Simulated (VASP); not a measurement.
# Al36N36F (a cell with a defect) in VASP: a series of runs

Aim: see how the results for Al36N36F (a cell with a defect) move with the level of theory and the settings. Levels: PBE, r2SCAN. Tasks: single point.

Program: VASP 6.6.1. These are calculated values, not measurements. Logs are shortened: lines on timing, memory, paths and dates and some standing lists are left out, and cuts for length are marked.

### 1 The cell of the first run

The cell holds a defect, 73 atoms: a = 9.389 Å, b = 9.389 Å, c = 10.035 Å, α = 90.00°, β = 90.00°, γ = 120.00°.

### 2 Single point, PBE

The input, INCAR:

```
PREC     = Accurate       # precision mode
ENCUT    = 520            # plane-wave cutoff, eV
EDIFF    = 1E-6           # SCF threshold, eV
ISMEAR   = -1             # smearing method
SIGMA    = 0.01           # smearing width, eV
LREAL    = Auto         
LASPH    = T              # aspherical terms in the spheres
NELM     = 60             # most SCF steps
ALGO     = Normal         # electronic algorithm
ISIF     = 2              # what is computed and relaxed
LWAVE    = F              # write WAVECAR
LCHARG   = F              # write CHGCAR
GGA      = PE             # functional
NELECT   = 294.0        
NBANDS   = 190            # bands
```

The input, KPOINTS:

```
Automatic mesh
0
Gamma
  1 1 1
  0.25 0.25 0.25
```

The input, POSCAR:

```
Al36N36F
1.0
    9.3892708692      0.0000000866      0.0000000000
   -4.6946355096      8.1313470524      0.0000000000
    0.0000000000      0.0000000000     10.0348065929
Al N F
36 36 1
Direct
    0.2228570172      0.1116220211      0.2507781816
    0.1120379787      0.2220077996      0.5002574462
    0.2222806308      0.1116576555      0.7523800529
    0.1117933261      0.2226903345      1.0014084942
    0.2190221967      0.4427738365      0.2506084131
    0.1117594231      0.5564314281      0.5001532418
    0.2203113913      0.4433627350      0.7494775033
    0.1112545154      0.5555492406      1.0009711658
    0.2228893552      0.7779787913      0.2506415431
    0.1168293649      0.8919824066      0.5025257561
    0.2223360796      0.7774324733      0.7520471211
    0.1115534481      0.8894509268      1.0013558210
    0.5564621474      0.1118711998      0.2506899760
    0.4425798347      0.2175303261      0.5022211370
    0.5566996869      0.1116516187      0.7521841952
    0.4449969266      0.2228433298      1.0015711722
    0.5568301241      0.4480047224      0.2488393239
    0.4433774154      0.5551075208      0.5024494047
    0.5550198975      0.4433875484      0.7493557113
    0.4422205004      0.5545274696      0.9954035886
    0.5574061550      0.7758306987      0.2486028646
    0.4429477425      0.8917498837      0.5021205586
    0.5553297705      0.7782582529      0.7492213978
    0.4451854424      0.8890936722      1.0013648277
    0.8912042839      0.1144559200      0.2506067094
    0.7778481828      0.2217404922      0.5001769875
    0.8902784305      0.1124256246      0.7493846838
    0.7784742362      0.2222400343      1.0012598236
    0.8904688873      0.4426298392      0.2503743075
    0.7787827610      0.5552303365      0.5025495190
    0.8896387385      0.4435686672      0.7493567177
    0.7785270594      0.5550567805      0.9954139234
    0.8868676472      0.7764648968      0.2490960951
    0.7792485039      0.8900127953      0.5025273179
    0.8909996548      0.7784294354      0.7490672654
    0.7788185604      0.8900302596      0.9951360347
    0.2230523972      0.1115561651      0.4413179343
    0.1120401095      0.2224484298      0.1915922091
    0.2226102862      0.1118396087      0.9424081488
    0.1119375781      0.2217105731      0.6904509095
    0.2221039280      0.4446474893      0.4416734763
    0.1118562880      0.5557505146      0.1916383257
    0.2196007342      0.4434212173      0.9388628497
    0.1117493935      0.5562583216      0.6908558496
    0.2232297033      0.7785709061      0.4416400524
    0.1117864804      0.8887513385      0.1922787246
    0.2227468924      0.7780557280      0.9426498515
    0.1140780325      0.8898888780      0.6932994596
    0.5560139378      0.1116936513      0.4415465639
    0.4461032144      0.2238418692      0.1921059407
    0.5561611086      0.1118746238      0.9427376943
    0.4444303927      0.2207365957      0.6929748338
    0.5522097330      0.4379155596      0.4499618949
    0.4320081253      0.5497309758      0.1832689827
    0.5553046287      0.4445058100      0.9398726121
    0.4440043801      0.5551611509      0.6932354184
    0.5527072244      0.7817627742      0.4500358830
    0.4465087168      0.8891067347      0.1924683526
    0.5554624728      0.7783804211      0.9398939130
    0.4447299655      0.8899186285      0.6932490981
    0.8893774818      0.1113429688      0.4414662027
    0.7790081040      0.2223167091      0.1915760417
    0.8903368070      0.1134977362      0.9396291147
    0.7781071351      0.2217970232      0.6909263374
    0.8891647889      0.4446022692      0.4415148269
    0.7853837779      0.5502453488      0.1835996638
    0.8900526811      0.4438342845      0.9396359631
    0.7786611432      0.5550935035      0.6933881759
    0.8972936659      0.7819173353      0.4503416653
    0.7862602259      0.9015640809      0.1832319247
    0.8900884420      0.7784770377      0.9397042463
    0.7790087219      0.8893488787      0.6934052810
    0.6672572685      0.6669286981      0.3115591408
```

Potentials or basis: VASP PAW PBE potentials, release 64 (Al, N, F).

On the command line:

```
$ cat potpaw_PBE.64/Al/POTCAR potpaw_PBE.64/N/POTCAR potpaw_PBE.64/F/POTCAR > POTCAR
$ mpirun -np 1 vasp_std > vasp.out
```

OUTCAR:

```text
PREC = Accurate
   ENCUT = 520
   EDIFF = 1E-6
   ISMEAR = -1
   LREAL = Auto
   LASPH = T
   NELM = 60
   ISIF = 2
   GGA = PE
   NELECT = 294.0

 ion  position               nearest neighbor table
   1  0.223  0.112  0.251-  38 1.90  46 1.90  50 1.91  37 1.91   2 3.08  16 3.08   4 3.09  12 3.09
                            14 3.09  10 3.09  25 3.13   5 3.13  13 3.13   9 3.13  17 3.15  33 3.15
   2  0.112  0.222  0.500-  37 1.90  41 1.90  61 1.90  40 1.91   7 3.08   5 3.08  25 3.08  27 3.08
                             1 3.08   3 3.10  18 3.12  34 3.12  10 3.12  14 3.12  26 3.14   6 3.14
   3  0.222  0.112  0.752-  40 1.90  48 1.90  52 1.90  39 1.91  10 3.08   4 3.08  12 3.08  14 3.08
                            16 3.09   2 3.10  19 3.12  35 3.12  27 3.12   7 3.12  11 3.14  15 3.14
   4  0.112  0.223  0.001-  39 1.90  43 1.90  63 1.90  38 1.91   5 3.08  25 3.08   3 3.08   1 3.09
                             7 3.10  27 3.10  20 3.11  36 3.13  28 3.13  12 3.13  16 3.13   8 3.13
   5  0.219  0.443  0.251-  54 1.86  42 1.89  38 1.89  41 1.92   4 3.08  25 3.08   8 3.08   6 3.08
                             2 3.08  29 3.08  18 3.12   1 3.13   9 3.13  20 3.14  17 3.15  21 3.15
   6  0.112  0.556  0.500-  41 1.90  45 1.90  65 1.90  44 1.91   5 3.08   7 3.08   9 3.08  31 3.08
                            29 3.09  11 3.10  18 3.12  30 3.12  10 3.13  22 3.13  26 3.14   2 3.14
   7  0.220  0.443  0.749-  44 1.89  40 1.90  43 1.90  56 1.90  20 3.06  18 3.07   2 3.08   6 3.08
                             8 3.10   4 3.10  27 3.10  31 3.11   3 3.12  11 3.13  19 3.14  23 3.15
   8  0.111  0.556  0.001-  43 1.90  67 1.90  47 1.90  42 1.91  29 3.08   5 3.08  11 3.08   9 3.09
                             7 3.10  31 3.10  20 3.11  32 3.12  28 3.13   4 3.13  24 3.13  12 3.13
   9  0.223  0.778  0.251-  46 1.90  42 1.90  58 1.91  45 1.92   6 3.08  24 3.09  12 3.09   8 3.09
[... 89 lines left out ...]
  71  0.890  0.778  0.940-  36 1.90  32 1.90  12 1.90  35 1.91
  72  0.779  0.889  0.693-  35 1.90  27 1.90  23 1.90  34 1.92
  73  0.667  0.667  0.312-  21 1.89  17 1.89  33 1.89

  LATTYP: Found a hexagonal cell.
 ALAT       =     9.3892708692
 C/A-ratio  =     1.0687524870

  Lattice vectors:

 A1 = (   9.3892708692,   0.0000000866,   0.0000000000)
 A2 = (  -4.6946355096,   8.1313470524,   0.0000000000)
 A3 = (   0.0000000000,   0.0000000000,  10.0348065929)

Analysis of symmetry for initial positions (statically):
=====================================================================
 Subroutine PRICEL returns:
 Original cell was already a primitive cell.

 Routine SETGRP: Setting up the symmetry group for a
 hexagonal supercell.

 Subroutine GETGRP returns: Found  1 space group operations
 (whereof  1 operations were pure point group operations)
 out of a pool of 24 trial point group operations.

The static configuration has the point symmetry C_1 .

Analysis of symmetry for dynamics (positions and initial velocities):
=====================================================================
 Subroutine PRICEL returns:
 Original cell was already a primitive cell.

 Routine SETGRP: Setting up the symmetry group for a
 hexagonal supercell.

 Subroutine GETGRP returns: Found  1 space group operations
 (whereof  1 operations were pure point group operations)
 out of a pool of 24 trial point group operations.

The dynamic configuration has the point symmetry C_1 .

 Subroutine INISYM returns: Found  1 space group operations
 (whereof  1 operations are pure point group operations),
 and found     1 'primitive' translations

----------------------------------------------------------------------------------------

                                     Primitive cell

  volume of cell :     766.1316

  direct lattice vectors                    reciprocal lattice vectors
[... 187 lines left out ...]
 -0.250000  0.500000  0.250000      2.000000
  0.500000  0.250000  0.250000      2.000000
 -0.250000 -0.250000  0.250000      2.000000
  0.250000  0.500000  0.250000      2.000000
[... 28 lines left out ...]
   TEBEG  =    0.0;   TEEND  =   0.0 temperature during run
   PSTRESS=    0.0 pullay stress
   NELECT =     294.0000    total number of electrons
   NUPDOWN=      -1.0000    fix difference up-down
   EMIN   =  10.00;   EMAX   =-10.00  energy-range for DOS
   EFERMI =   0.00;   METHOD = LEGACY
   ISMEAR =    -1;   SIGMA  =   0.01  broadening in eV -4-tet -1-fermi 0-gaus
   EFERMI_NEDOS =   21; number of points for ismear=-14 and -15
   IALGO  =     38    algorithm
   IMIX   =      4    mixing-type and parameters
     AMIX     =   0.40;   BMIX     =  1.00
     AMIX_MAG =   1.60;   BMIX_MAG =  1.00
  volume/ion in A,a.u.               =      10.49        70.82
  Fermi-wavevector in a.u.,A,eV,Ry     =   1.189660  2.248131 19.256198  1.415291
  Thomas-Fermi vector in A             =   2.325762
   LORBIT       =      0    0 simple, 1 ext, 2 COOP (PROOUT), +10 PAW based schemes
   GGA     = PE    functional components
   LHFCALC =     F    Hartree Fock is set to
   AEXX    =    0.0000 exact exchange contribution
   IVDW    =     0    specifies the selected vdW correction
   LEPSILON=     F    determine dielectric tensor
   LRPA    =     F    only Hartree local field effects (RPA)
 non-spin polarized calculation
  energy-cutoff  :      520.00
  volume of cell :      766.13
 maximum number of plane-waves:     20622
 NGX is ok and might be reduce to    70

 number of electron     293.9999999 magnetization

 Free energy of the ion-electron system (eV)
  ---------------------------------------------------
  ext. energy  EPLUGINS =         0.00000000
  ---------------------------------------------------
  free energy    TOTEN  =      -543.23918629 eV

  energy without entropy =     -543.23849907  energy(sigma->0) =     -543.23884268

 E-fermi :   5.7969     XC(G=0): -10.8701

 val. band max:        5.7387062100   @ k =   0.2500   0.5000   0.2500
 cond. band min:       5.8552517675   @ k =  -0.2500  -0.2500   0.2500
 fundamental gap:      0.1165455575
 Fermi energy:         5.7969379706

 k-point     1 :       0.2500    0.2500    0.2500
  band No.  band energies     occupation
      1     -18.4213      2.00000
      2      -8.7556      2.00000
      3      -8.4623      2.00000
      4      -8.4343      2.00000
      5      -8.2976      2.00000
      6      -8.0525      2.00000
[... 961 lines left out ...]
    158      12.0153      0.00000
    159      12.0704      0.00000
 [bands above 159 left out]

------------------------ aborting loop because EDIFF is reached ----------------------------------------

  FORCE on cell =-STRESS in cart. coord.  units (eV):
  Direction    XX          YY          ZZ          XY          YZ          ZX
  --------------------------------------------------------------------------------------
  -------------------------------------------------------------------------------------
  Total        1.1342279      0.3835899     -1.4009060     -1.0051227      0.3854771      0.5081975
  in kB        2.3719610      0.8021846     -2.9296532     -2.1019690      0.8061313      1.0627711
  external PRESSURE =       0.0814975 kB  Pullay stress =       0.0000000 kB

 VOLUME and BASIS-vectors are now :
 -----------------------------------------------------------------------------
  energy-cutoff  :      520.00
  volume of cell :      766.13
      direct lattice vectors                 reciprocal lattice vectors
     9.389270869  0.000000087  0.000000000     0.106504542  0.061490427  0.000000000
    -4.694635510  8.131347052  0.000000000    -0.000000001  0.122980853  0.000000000
     0.000000000  0.000000000 10.034806593     0.000000000  0.000000000  0.099653141

 POSITION                                       TOTAL-FORCE (eV/Angst)
 -----------------------------------------------------------------------------------
      1.56844      0.90764      2.51651         0.066132     -0.028820     -0.022019
      0.00971      1.80522      5.01999        -0.035354      0.021014     -0.028799
      1.56286      0.90793      7.54999         0.076567      0.002735     -0.038860
      0.00421      1.81077      0.01413        -0.069762     -0.016927     -0.025133
     -0.02220      3.60035      2.51481         0.029102      0.040290      0.003578
     -1.56290      4.52454      5.01894        -0.030000      0.024729      0.009467
[... 65 lines left out ...]
      3.13916      7.23160      6.95819        -0.055066      0.015513     -0.008688
      3.13407      5.42303      3.12644         0.009572      0.022379      0.019011
 -----------------------------------------------------------------------------------
    total drift:                               -0.015539      0.005354      0.046524

  FREE ENERGIE OF THE ION-ELECTRON SYSTEM (eV)
  ---------------------------------------------------
  free  energy   TOTEN  =      -543.2391862870 eV

  energy  without entropy=     -543.2384990674  energy(sigma->0) =     -543.23884268
```

It took 41 min on 1 thread of Intel Xeon Platinum 8375C at 2.90GHz (Ice Lake), shared host; peak memory 1.1 GiB.

What came out:

| Property | Result |
| --- | --- |
| Free energy | -543.2392 eV |
| Largest force | 0.136 eV/Å |

Forces in eV/Å, atoms in the order of the input:
```
Al   0.066 -0.029 -0.022
Al  -0.035  0.021 -0.029
Al   0.077  0.003 -0.039
Al  -0.070 -0.017 -0.025
Al   0.029  0.040  0.004
Al  -0.030  0.025  0.009
Al   0.060  0.037 -0.067
Al  -0.033  0.044  0.036
Al   0.083 -0.006  0.013
Al   0.045 -0.021 -0.025
Al   0.107 -0.031  0.035
Al   0.015 -0.041  0.019
Al   0.056 -0.029 -0.003
Al  -0.014  0.060  0.000
Al   0.040  0.000  0.010
Al  -0.002  0.030 -0.033
Al   0.078  0.017 -0.029
Al  -0.009  0.025  0.017
Al   0.049 -0.001 -0.014
Al   0.018  0.065 -0.013
Al   0.044  0.073 -0.014
Al  -0.031  0.015  0.013
Al   0.033  0.012  0.010
Al  -0.026  0.025  0.020
Al   0.042 -0.012 -0.016
Al  -0.046  0.063  0.015
Al  -0.003  0.000  0.023
Al  -0.041  0.048 -0.012
Al   0.100  0.058  0.024
Al  -0.006  0.007 -0.001
Al   0.059  0.011  0.022
Al   0.002  0.035 -0.002
Al   0.074  0.032 -0.005
Al  -0.036  0.012  0.004
Al   0.020 -0.013  0.016
Al  -0.017  0.045  0.010
N    0.018 -0.020  0.027
N   -0.052  0.007  0.011
N    0.025 -0.012  0.032
N   -0.036  0.017  0.041
N    0.045 -0.029 -0.018
N   -0.076 -0.024 -0.014
N    0.047 -0.026  0.060
N   -0.036 -0.005 -0.012
N   -0.006 -0.015 -0.002
N   -0.100  0.041 -0.012
N   -0.003 -0.016 -0.015
N   -0.106  0.046 -0.013
N    0.031 -0.041 -0.008
N   -0.070 -0.017  0.035
N    0.039 -0.036 -0.021
N   -0.060 -0.002  0.024
N    0.037 -0.075  0.011
N   -0.015 -0.054  0.020
N    0.024 -0.044  0.007
N   -0.052 -0.010  0.010
N    0.017 -0.015  0.004
N   -0.082 -0.026 -0.019
N    0.041 -0.049 -0.005
N   -0.074 -0.001 -0.026
N    0.051 -0.017  0.012
N   -0.079  0.001  0.007
N    0.051 -0.021 -0.026
N   -0.051  0.005 -0.015
N    0.029 -0.032  0.003
N   -0.072 -0.065 -0.018
N    0.035 -0.063 -0.019
N   -0.061  0.013 -0.011
N   -0.010 -0.029 -0.035
N   -0.132  0.001  0.032
N    0.030 -0.031 -0.008
N   -0.055  0.016 -0.009
F    0.010  0.022  0.019
```

Levels at points of the mesh, in eV from the Fermi level:
| k point | band 143 | band 144 | band 145 | band 146 | band 147 | band 148 | band 149 | band 150 | band 151 | band 152 |
| --- | --- | --- | --- | --- | --- | --- | --- | --- | --- | --- |
| (0.25, 0.25, 0.25) | -0.28 | -0.21 | -0.14 | -0.09 | -0.07 | 0.07 | 5.48 | 5.50 | 5.55 | 5.79 |

Caveat: the cell carries a net charge on a neutralising background, which shifts energy and pressure; the cell is charged against a uniform background, so pressure and absolute levels hang on convention.

(Continued in part 2 of 2.)
